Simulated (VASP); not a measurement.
# KSiTe2 (P-3m1) in VASP: further runs, part 2 of 2

VASP 6.6.1. The steps go on from the part before.

### Step 4. Single point, PBE

INCAR

```
  PREC = Accurate
  ENCUT = 520
  EDIFF = 1E-6
  ISMEAR = 0
  SIGMA = 0.1
  LREAL = False
  LASPH = True
  NELM = 100
  ALGO = Normal
  ISIF = 2
  LWAVE = False
  LCHARG = True
  GGA = PE
  LELF = True
  LVHAR = True
  NBANDS = 20
```

KPOINTS

```
regular mesh
0
Gamma
  6 6 2
```

POSCAR

```
KSiTe2
1.0
    4.1181060779     -0.0000000031      0.0000000000
   -2.0590530362      3.5663844805      0.0000000000
    0.0000000000      0.0000000000      8.3324462903
K Si Te
1 1 2
Direct
    0.0000000000      0.0000000000      0.5000000000
    0.0000000000      0.0000000000      0.0000000000
    0.6666666667      0.3333333333      0.8141095447
    0.3333333333      0.6666666667      0.1858904553
```

Potentials or basis: VASP PAW PBE potentials, release 64 (K_sv, Si, Te).

The run is started by

```
cat potpaw_PBE.64/K_sv/POTCAR potpaw_PBE.64/Si/POTCAR potpaw_PBE.64/Te/POTCAR > POTCAR
mpirun -np 1 vasp_std > vasp.out
```

OUTCAR:

```text
PREC = Accurate
   ENCUT = 520
   EDIFF = 1E-6
   ISMEAR = 0
   LREAL = False
   LASPH = True
   NELM = 100
   ISIF = 2
   GGA = PE

 ion  position               nearest neighbor table
   1  0.000  0.000  0.500-   3 3.54   4 3.54   4 3.54   3 3.54   3 3.54   4 3.54
   2  0.000  0.000  0.000-   3 2.84   4 2.84   4 2.84   3 2.84   3 2.84   4 2.84
   3  0.667  0.333  0.814-   2 2.84   2 2.84   2 2.84   1 3.54   1 3.54   1 3.54
   4  0.333  0.667  0.186-   2 2.84   2 2.84   2 2.84   1 3.54   1 3.54   1 3.54

  LATTYP: Found a hexagonal cell.
 ALAT       =     4.1181060779
 C/A-ratio  =     2.0233685419

  Lattice vectors:

 A1 = (   4.1181060779,  -0.0000000031,   0.0000000000)
 A2 = (  -2.0590530362,   3.5663844805,   0.0000000000)
 A3 = (   0.0000000000,   0.0000000000,   8.3324462903)

Analysis of symmetry for initial positions (statically):
=====================================================================
 Subroutine PRICEL returns:
 Original cell was already a primitive cell.

 Routine SETGRP: Setting up the symmetry group for a
 hexagonal supercell.

 Subroutine GETGRP returns: Found 12 space group operations
 (whereof 12 operations were pure point group operations)
 out of a pool of 24 trial point group operations.

The static configuration has the point symmetry D_3d.

Analysis of symmetry for dynamics (positions and initial velocities):
=====================================================================
 Subroutine PRICEL returns:
 Original cell was already a primitive cell.

 Routine SETGRP: Setting up the symmetry group for a
 hexagonal supercell.

 Subroutine GETGRP returns: Found 12 space group operations
 (whereof 12 operations were pure point group operations)
 out of a pool of 24 trial point group operations.

The dynamic configuration has the point symmetry D_3d.

 Subroutine INISYM returns: Found 12 space group operations
 (whereof 12 operations are pure point group operations),
 and found     1 'primitive' translations

----------------------------------------------------------------------------------------

                                     Primitive cell

  volume of cell :     122.3766

  direct lattice vectors                    reciprocal lattice vectors
     4.118106078 -0.000000003  0.000000000     0.242830073  0.140198008  0.000000000
    -2.059053036  3.566384481  0.000000000     0.000000000  0.280396016  0.000000000
     0.000000000  0.000000000  8.332446290     0.000000000  0.000000000  0.120012775

  length of vectors
     4.118106078  4.118106078  8.332446290     0.280396016  0.280396016  0.120012775

  position of ions in fractional coordinates (direct lattice)
     0.000000000  0.000000000  0.500000000
     0.000000000  0.000000000  0.000000000
     0.666666667  0.333333333  0.814109545
     0.333333333  0.666666667  0.185890455

  ion indices of the primitive-cell ions
   primitive index   ion index
                 1           1
                 2           2
                 3           3
[... 25 lines left out ...]

 Found     14 irreducible k-points:

 Following reciprocal coordinates:
            Coordinates               Weight
  0.000000  0.000000  0.000000      1.000000
  0.166667  0.000000  0.000000      6.000000
  0.333333  0.000000  0.000000      6.000000
  0.500000  0.000000  0.000000      3.000000
  0.166667  0.166667  0.000000      6.000000
  0.333333  0.166667  0.000000     12.000000
  0.333333  0.333333  0.000000      2.000000
  0.000000  0.000000  0.500000      1.000000
  0.166667  0.000000  0.500000      6.000000
  0.333333  0.000000  0.500000      6.000000
  0.500000  0.000000  0.500000      3.000000
  0.166667  0.166667  0.500000      6.000000
  0.333333  0.166667  0.500000     12.000000
  0.333333  0.333333  0.500000      2.000000
   k-points           NKPTS =     14   k-points in BZ     NKDIM =     14   number of bands    NBANDS=     20
   number of dos      NEDOS =    301   number of ions     NIONS =      4
   total plane-waves  NPLWV =  65536
   dimension x,y,z NGX =    32 NGY =   32 NGZ =   64
   dimension x,y,z NGXF=    64 NGYF=   64 NGZF=  128
   ions per type =               1   1   2
   NGX,Y,Z   is equivalent  to a cutoff of  12.92, 12.92, 12.77 a.u.
   NGXF,Y,Z  is equivalent  to a cutoff of  25.84, 25.84, 25.54 a.u.
 SYSTEM =  unknown system
   PREC   = accura    normal or accurate (medium, high low for compatibility)
   ISTART =      0    job   : 0-new  1-cont  2-samecut
   ICHARG =      2    charge: 1-file 2-atom 10-const
   ISPIN  =      1    spin polarized calculation?
   LNONCOLLINEAR =      F non collinear calculations
   LSORBIT =      F    spin-orbit coupling
   LASPH  =      T    aspherical Exc in radial PAW
   ENCUT  =  520.0 eV  38.22 Ry    6.18 a.u.   7.66  7.66 15.49*2*pi/ulx,y,z
   NELM   =    100;   NELMIN=  2; NELMDL= -5     # of ELM steps
   EDIFF  = 0.1E-05   stopping-criterion for ELM
   LREAL  =      F    real-space projection
   EDIFFG = 0.1E-04   stopping-criterion for IOM
   NSW    =      0    number of steps for IOM
   IBRION =     -1    ionic relax: 0-MD 1-quasi-New 2-CG
   NFREE  =      0    steps in history (QN), initial steepest desc. (CG)
   ISIF   =      2    stress and relaxation
   ISYM   =      2    0-nonsym 1-usesym 2-fastsym
   POTIM  = 0.5000    time-step for ionic-motion
   TEBEG  =    0.0;   TEEND  =   0.0 temperature during run
   PSTRESS=    0.0 pullay stress
   NELECT =      25.0000    total number of electrons
   NUPDOWN=      -1.0000    fix difference up-down
   EMIN   =  10.00;   EMAX   =-10.00  energy-range for DOS
   EFERMI =   0.00;   METHOD = LEGACY
   ISMEAR =     0;   SIGMA  =   0.10  broadening in eV -4-tet -1-fermi 0-gaus
   EFERMI_NEDOS =   21; number of points for ismear=-14 and -15
   IALGO  =     38    algorithm
   IMIX   =      4    mixing-type and parameters
     AMIX     =   0.40;   BMIX     =  1.00
     AMIX_MAG =   1.60;   BMIX_MAG =  1.00
  volume/ion in A,a.u.               =      30.59       206.46
  Fermi-wavevector in a.u.,A,eV,Ry     =   0.964174  1.822025 12.648405  0.929632
  Thomas-Fermi vector in A             =   2.093783
   LORBIT       =      0    0 simple, 1 ext, 2 COOP (PROOUT), +10 PAW based schemes
   GGA     = PE    functional components
   LHFCALC =     F    Hartree Fock is set to
   AEXX    =    0.0000 exact exchange contribution
   IVDW    =     0    specifies the selected vdW correction
   LEPSILON=     F    determine dielectric tensor
   LRPA    =     F    only Hartree local field effects (RPA)
 non-spin polarized calculation
 Gauss-broadening in eV      SIGMA  =   0.10
  energy-cutoff  :      520.00
  volume of cell :      122.38
 maximum number of plane-waves:      3361
 NGX is ok and might be reduce to    32

 number of electron      25.0000000 magnetization

 Free energy of the ion-electron system (eV)
  ---------------------------------------------------
  ext. energy  EPLUGINS =         0.00000000
  ---------------------------------------------------
  free energy    TOTEN  =       -14.00641147 eV

  energy without entropy =      -13.98987103  energy(sigma->0) =      -13.99814125

 E-fermi :   4.6202     XC(G=0):  -8.7206

 val. band max:        4.5492318330   @ k =   0.3333   0.1667   0.0000
 cond. band min:       4.6333514221   @ k =   0.3333   0.1667   0.5000
 fundamental gap:      0.0841195891
 Fermi energy:         4.6202456623

 k-point     1 :       0.0000    0.0000    0.0000
  band No.  band energies     occupation
      1     -26.4098      2.00000
      2      -9.9380      2.00000
      3      -9.8628      2.00000
      4      -9.8628      2.00000
      5      -8.0652      2.00000
      6      -6.3793      2.00000
[... 311 lines left out ...]
     19      10.6714      0.00000
     20      10.9423      0.00000

------------------------ aborting loop because EDIFF is reached ----------------------------------------

  FORCE on cell =-STRESS in cart. coord.  units (eV):
  Direction    XX          YY          ZZ          XY          YZ          ZX
  --------------------------------------------------------------------------------------
  -------------------------------------------------------------------------------------
  Total        0.0365636      0.0365636      0.0279623      0.0000000     -0.0000000      0.0000000
  in kB        0.4786981      0.4786981      0.3660879      0.0000000     -0.0000000      0.0000000
  external PRESSURE =       0.4411614 kB  Pullay stress =       0.0000000 kB

 VOLUME and BASIS-vectors are now :
 -----------------------------------------------------------------------------
  energy-cutoff  :      520.00
  volume of cell :      122.38
      direct lattice vectors                 reciprocal lattice vectors
     4.118106078 -0.000000003  0.000000000     0.242830073  0.140198008  0.000000000
    -2.059053036  3.566384481  0.000000000     0.000000000  0.280396016  0.000000000
     0.000000000  0.000000000  8.332446290     0.000000000  0.000000000  0.120012775

 POSITION                                       TOTAL-FORCE (eV/Angst)
 -----------------------------------------------------------------------------------
      0.00000      0.00000      4.16622        -0.000000     -0.000000      0.000000
      0.00000      0.00000      0.00000        -0.000000     -0.000000      0.000000
      2.05905      1.18879      6.78352         0.000000     -0.000000      0.000941
      0.00000      2.37759      1.54892        -0.000000      0.000000     -0.000941
 -----------------------------------------------------------------------------------
    total drift:                                0.000000      0.000000      0.000000

  FREE ENERGIE OF THE ION-ELECTRON SYSTEM (eV)
  ---------------------------------------------------
  free  energy   TOTEN  =       -14.0064114686 eV

  energy  without entropy=      -13.9898710302  energy(sigma->0) =      -13.99814125
```

OSZICAR:

```text
N       E                     dE             d eps       ncg     rms          rms(c)
DAV:   1     0.119045426507E+03    0.11905E+03   -0.99011E+03   560   0.994E+02
DAV:   2    -0.483767163126E+01   -0.12388E+03   -0.12069E+03   676   0.227E+02
DAV:   3    -0.139178738545E+02   -0.90802E+01   -0.89908E+01   984   0.512E+01
DAV:   4    -0.140973267559E+02   -0.17945E+00   -0.17879E+00   772   0.651E+00
DAV:   5    -0.141059748505E+02   -0.86481E-02   -0.86473E-02   828   0.106E+00    0.668E+00
DAV:   6    -0.140288194027E+02    0.77155E-01   -0.92073E-02   756   0.129E+00    0.431E+00
DAV:   7    -0.140050251694E+02    0.23794E-01   -0.16704E-01   772   0.174E+00    0.556E-01
DAV:   8    -0.140055023618E+02   -0.47719E-03   -0.14249E-02   752   0.648E-01    0.324E-01
DAV:   9    -0.140062343532E+02   -0.73199E-03   -0.19237E-03   652   0.229E-01    0.603E-02
DAV:  10    -0.140063054786E+02   -0.71125E-04   -0.15106E-04   696   0.614E-02    0.457E-02
DAV:  11    -0.140064079125E+02   -0.10243E-03   -0.15539E-04   636   0.609E-02    0.156E-02
DAV:  12    -0.140064100116E+02   -0.20991E-05   -0.83367E-06   820   0.136E-02    0.436E-03
DAV:  13    -0.140064113967E+02   -0.13851E-05   -0.23030E-06   572   0.761E-03    0.169E-03
DAV:  14    -0.140064114686E+02   -0.71961E-07   -0.25223E-07   544   0.270E-03
   1 F= -.14006411E+02 E0= -.13998141E+02  d E =-.165404E-01
```

It took 16 s on 1 thread of Intel Xeon 6975P-C (Granite Rapids), shared host; peak memory 0.24 GiB.

What came out:

```yaml
Free_energy: -14.0064 eV
Pressure: 0.0 GPa
Band_gap_on_the_k_mesh: zero (an odd number of electrons rules out a gap without spin polarisation)
```

Levels at points of the mesh, in eV from the Fermi level:
```
           k point  band 9  band 10  band 11  band 12  band 13  band 14  band 15  band 16
(0.00, 0.00, 0.00)   -1.37    -1.37    -0.93    -0.93    -0.81     1.60     2.08     2.40
(0.50, 0.00, 0.00)   -3.10    -3.00    -1.84    -1.15    -1.06     2.05     3.17     3.54
(0.00, 0.00, 0.50)   -1.40    -1.40    -0.88    -0.88    -0.14     1.44     2.26     2.26
(0.50, 0.00, 0.50)   -3.12    -3.05    -1.54    -1.03    -0.99     1.69     2.68     3.26
```

Caveat: the k points lie up to 0.38 Å⁻¹ apart, too coarse for converged energies and pressures of a metal; spin-orbit coupling is left out, which moves the levels of the heavy elements; an odd number of electrons without spin polarisation forces a metal; a magnetic or distorted state may lie lower.

### Step 5. Overview

| task | cell | k mesh | cutoff (eV) | gap on the mesh (eV) | pressure (GPa) |
| --- | --- | --- | --- | --- | --- |
| single point | a = 4.120, b = 4.120, c = 8.319 Å, angles 90.0, 90.0, 120.0°, 4 atoms, atomic positions A | 15 × 15 × 6 | 520 | none | 0.0 |
| relaxation of cell and atoms | relaxed from a = 4.118, b = 4.118, c = 8.332 Å, angles 90.0, 90.0, 120.0°, 4 atoms, atomic positions B | 15 × 15 × 6 | 600 | none | 0.0 |
| single point | a = 4.118, b = 4.118, c = 8.332 Å, angles 90.0, 90.0, 120.0°, 4 atoms, atomic positions B | 6 × 6 × 2 | 520 | none | 0.0 |

Alike in all rows: level PBE; potentials or basis VASP PAW PBE potentials, release 64 (K_sv, Si, Te); no spin polarisation; smearing gaussian 0.1 eV.

Caveats: some runs use coarse meshes; spin-orbit coupling is left out, which moves the levels of the heavy elements; an odd number of electrons without spin polarisation forces a metal; a magnetic or distorted state may lie lower.

Absolute energies hang on the potentials; compare differences alone.

The gap in the log of VASP goes by the Fermi energy; the results here count the filled bands.